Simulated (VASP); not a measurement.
# CaSe (P1) in VASP: a series of runs, part 2 of 2

VASP 6.6.1.

### 3 Single point, PBE

The input, INCAR:

```
SYSTEM = CaSe
PREC = Accurate
ENCUT = 520
EDIFF = 1E-7
ISMEAR = 0
SIGMA = 0.1
LREAL = .FALSE.
LASPH = .TRUE.
NELM = 100
ALGO = Normal
ISIF = 2
LWAVE = .FALSE.
LCHARG = .FALSE.
GGA = PE
NBANDS = 42
```

The input, KPOINTS:

```
Automatic mesh
0
G
  2 2 4
  0 0 0
```

The input, POSCAR:

```
CaSe
1.0
   -3.0342200000      5.9766250000      2.9199210000
    3.0411890000     -3.0083490000      5.8868840000
    2.9322480000      2.9297430000      0.0151680000
Ca Se
4 4
Direct
    0.9902839880      1.0005571108      1.0056922890
    0.9992637853      0.4912793165      0.5014729004
    0.4979447991      0.7409844326      0.7652375796
    0.4982356328      0.2299723915      0.2644066990
    0.2602376653      0.3866325041      0.8727501255
    0.2345004408      0.8552502907      0.3987991982
    0.7584595229      0.1320068245      0.5931730027
    0.7432949892      0.6180767722      0.1521024966
```

Potentials or basis: VASP PAW PBE potentials, release 64 (Ca_sv, Se).

Run with:

```sh
> cat potpaw_PBE.64/Ca_sv/POTCAR potpaw_PBE.64/Se/POTCAR > POTCAR
> mpirun -np 1 vasp_std > vasp.out
```

OUTCAR:

```text
SYSTEM = CaSe
   PREC = Accurate
   ENCUT = 520
   EDIFF = 1E-7
   ISMEAR = 0
   LREAL = .FALSE.
   LASPH = .TRUE.
   NELM = 100
   ISIF = 2
   GGA = PE

 ion  position               nearest neighbor table
   1  0.990  0.001  0.006-   7 2.83   6 2.97   8 2.97
   2  0.999  0.491  0.501-   7 2.82   6 2.83   8 2.94   5 2.96   5 2.97
   3  0.498  0.741  0.765-   5 2.78   8 2.92   8 2.97
   4  0.498  0.230  0.264-   7 2.82   6 2.98
   5  0.260  0.387  0.873-   3 2.78   2 2.96   2 2.97
   6  0.235  0.855  0.399-   2 2.83   1 2.97   4 2.98
   7  0.758  0.132  0.593-   2 2.82   4 2.82   1 2.83
   8  0.743  0.618  0.152-   3 2.92   2 2.94   3 2.97   1 2.97

  LATTYP: Found a triclinic cell.
 ALAT       =     4.1450817179
 B/A-ratio  =     3.3070057848
 C/A-ratio  =     2.0259572624
 COS(alpha) =     0.0029357744
 COS(beta)  =     0.4991418471
 COS(gamma) =     0.7514046644

  Lattice vectors:

 A1 = (  -2.9322480000,  -2.9297430000,  -0.0151680000)
 A2 = (  -8.7897750000,  -5.8209530000,   8.7613010000)
 A3 = (  -5.9734370000,   0.0786060000,  -5.9020520000)

Analysis of symmetry for initial positions (statically):
=====================================================================
 Subroutine PRICEL returns:
 Original cell was already a primitive cell.

 Routine SETGRP: Setting up the symmetry group for a
 triclinic supercell.

 Subroutine GETGRP returns: Found  1 space group operations
 (whereof  1 operations were pure point group operations)
 out of a pool of  2 trial point group operations.

The static configuration has the point symmetry C_1 .

Analysis of symmetry for dynamics (positions and initial velocities):
=====================================================================
 Subroutine PRICEL returns:
 Original cell was already a primitive cell.

 Routine SETGRP: Setting up the symmetry group for a
 triclinic supercell.

 Subroutine GETGRP returns: Found  1 space group operations
 (whereof  1 operations were pure point group operations)
[... 125 lines left out ...]
   LORBIT       =      0    0 simple, 1 ext, 2 COOP (PROOUT), +10 PAW based schemes
   GGA     = PE    functional components
   LHFCALC =     F    Hartree Fock is set to
   AEXX    =    0.0000 exact exchange contribution
   IVDW    =     0    specifies the selected vdW correction
   LEPSILON=     F    determine dielectric tensor
   LRPA    =     F    only Hartree local field effects (RPA)
 non-spin polarized calculation
 Gauss-broadening in eV      SIGMA  =   0.10
  energy-cutoff  :      520.00
  volume of cell :      207.13
 maximum number of plane-waves:      5607
   NGX = 27   NGY = 27   NGZ = 15

 number of electron      63.9999995 magnetization

 Free energy of the ion-electron system (eV)
  ---------------------------------------------------
  ext. energy  EPLUGINS =         0.00000000
  ---------------------------------------------------
  free energy    TOTEN  =       -37.63074309 eV

  energy without entropy =      -37.63074309  energy(sigma->0) =      -37.63074309

 E-fermi :   3.0727     XC(G=0):  -9.1469

 val. band max:        2.5632887317   @ k =   0.0000   0.0000   0.0000
 cond. band min:       4.4790691706   @ k =   0.5000   0.0000   0.0000
 fundamental gap:      1.9157804389
 Fermi energy:         3.0727206467

 k-point     1 :       0.0000    0.0000    0.0000
  band No.  band energies     occupation
      1     -37.4320      2.00000
      2     -37.4070      2.00000
      3     -37.2239      2.00000
      4     -37.1391      2.00000
      5     -18.5054      2.00000
      6     -18.4663      2.00000
[... 529 lines left out ...]
     41       7.9785      0.00000
     42       8.1355      0.00000

------------------------ aborting loop because EDIFF is reached ----------------------------------------

  FORCE on cell =-STRESS in cart. coord.  units (eV):
  Direction    XX          YY          ZZ          XY          YZ          ZX
  --------------------------------------------------------------------------------------
  -------------------------------------------------------------------------------------
  Total        1.4914501      1.5106782      3.4299502      0.9024273      0.1620124     -0.2623171
  in kB       11.5362837     11.6850123     26.5304749      6.9802254      1.2531568     -2.0290083
  external PRESSURE =      16.5839236 kB  Pullay stress =       0.0000000 kB

 VOLUME and BASIS-vectors are now :
 -----------------------------------------------------------------------------
  energy-cutoff  :      520.00
  volume of cell :      207.13
      direct lattice vectors                 reciprocal lattice vectors
    -3.034220000  5.976625000  2.919921000    -0.083485130  0.083113330  0.085601816
     3.041189000 -3.008349000  5.886884000     0.040862080 -0.041557235  0.127522816
     2.932248000  2.929743000  0.015168000     0.212266643  0.129104883 -0.043681927

 POSITION                                       TOTAL-FORCE (eV/Angst)
 -----------------------------------------------------------------------------------
     -2.98635      5.93356      2.89492        -0.429931      0.253496     -0.013728
     -0.06747      5.96347      5.81748         0.183185     -0.013897      0.205146
      2.98647      2.98884      5.82766         0.040644      0.006589      0.294296
     -0.03706      3.06057      2.81264         0.115995     -0.561049      0.219926
      2.94532      2.94915      3.04917        -0.107676      0.160958     -0.919997
      3.05883     -0.00299      5.72553        -0.058203     -0.114813      0.744386
     -0.16055      5.87375      3.00075         0.496852      0.417400     -0.618295
      0.07037      3.02863      5.81122        -0.240864     -0.148684      0.088266
 -----------------------------------------------------------------------------------
    total drift:                                0.000060     -0.000158      0.000167

  FREE ENERGIE OF THE ION-ELECTRON SYSTEM (eV)
  ---------------------------------------------------
  free  energy   TOTEN  =       -37.6307430872 eV

  energy  without entropy=      -37.6307430872  energy(sigma->0) =      -37.63074309
```

OSZICAR:

```text
N       E                     dE             d eps       ncg     rms          rms(c)
DAV:   1     0.593100558826E+03    0.59310E+03   -0.29757E+04  1008   0.141E+03
DAV:   2     0.425915998821E+01   -0.58884E+03   -0.57240E+03  1198   0.390E+02
DAV:   3    -0.356543376452E+02   -0.39913E+02   -0.39653E+02  1446   0.862E+01
DAV:   4    -0.381814501086E+02   -0.25271E+01   -0.25216E+01  1680   0.200E+01
DAV:   5    -0.382672622050E+02   -0.85812E-01   -0.85789E-01  1480   0.331E+00    0.856E+00
DAV:   6    -0.376509168350E+02    0.61635E+00   -0.13542E+00  1272   0.387E+00    0.521E+00
DAV:   7    -0.376187906535E+02    0.32126E-01   -0.72685E-01  1416   0.323E+00    0.142E+00
DAV:   8    -0.376285124240E+02   -0.97218E-02   -0.10357E-01  1296   0.130E+00    0.234E-01
DAV:   9    -0.376297331010E+02   -0.12207E-02   -0.72154E-03  1344   0.370E-01    0.130E-01
DAV:  10    -0.376305599896E+02   -0.82689E-03   -0.15273E-03  1520   0.149E-01    0.461E-02
DAV:  11    -0.376307350014E+02   -0.17501E-03   -0.22807E-04  1280   0.646E-02    0.185E-02
DAV:  12    -0.376307427586E+02   -0.77572E-05   -0.54860E-05  1392   0.410E-02    0.719E-03
DAV:  13    -0.376307436722E+02   -0.91358E-06   -0.58540E-06  1520   0.104E-02    0.348E-03
DAV:  14    -0.376307432327E+02    0.43951E-06   -0.29234E-07  1088   0.314E-03    0.110E-03
DAV:  15    -0.376307430948E+02    0.13781E-06   -0.97206E-08   848   0.172E-03    0.314E-04
DAV:  16    -0.376307430872E+02    0.75961E-08   -0.11954E-08   816   0.657E-04
   1 F= -.37630743E+02 E0= -.37630743E+02  d E =-.189003E-13
```

Wall time 99 s (1 thread of Intel Xeon 6975P-C (Granite Rapids), shared host); peak memory 0.32 GiB.

What came out:

| Item | Value |
| --- | --- |
| Free energy | -37.6307 eV |
| Pressure | 1.7 GPa |
| Largest force | 0.940 eV/Å |
| Band gap on the k mesh | 1.92 eV |

Forces in eV/Å, atoms in the order of the input:
```
Ca  -0.430  0.253 -0.014
Ca   0.183 -0.014  0.205
Ca   0.041  0.007  0.294
Ca   0.116 -0.561  0.220
Se  -0.108  0.161 -0.920
Se  -0.058 -0.115  0.744
Se   0.497  0.417 -0.618
Se  -0.241 -0.149  0.088
```

Levels at points of the mesh, in eV from the valence-band top:
```tsv
k point	band 30	band 31	band 32	band 33	band 34	band 35
(0.00, 0.00, 0.00)	-0.18	-0.09	0.00	3.10	3.16	3.30
(0.50, 0.00, 0.00)	-0.80	-0.71	-0.62	1.92	3.58	3.60
(0.00, 0.50, 0.00)	-0.74	-0.60	-0.38	3.13	3.36	4.02
(0.50, 0.50, 0.00)	-0.89	-0.78	-0.74	2.56	2.77	3.75
(0.00, 0.00, 0.50)	-1.39	-1.25	-1.15	3.31	3.56	3.75
(0.50, 0.00, 0.50)	-1.37	-1.30	-1.09	3.34	3.51	3.77
(0.00, 0.50, 0.50)	-1.12	-1.08	-0.91	1.92	3.20	3.27
(0.50, 0.50, 0.50)	-1.20	-1.03	-0.94	1.92	3.23	3.28
```

Caveat: the k points lie up to 0.46 Å⁻¹ apart.
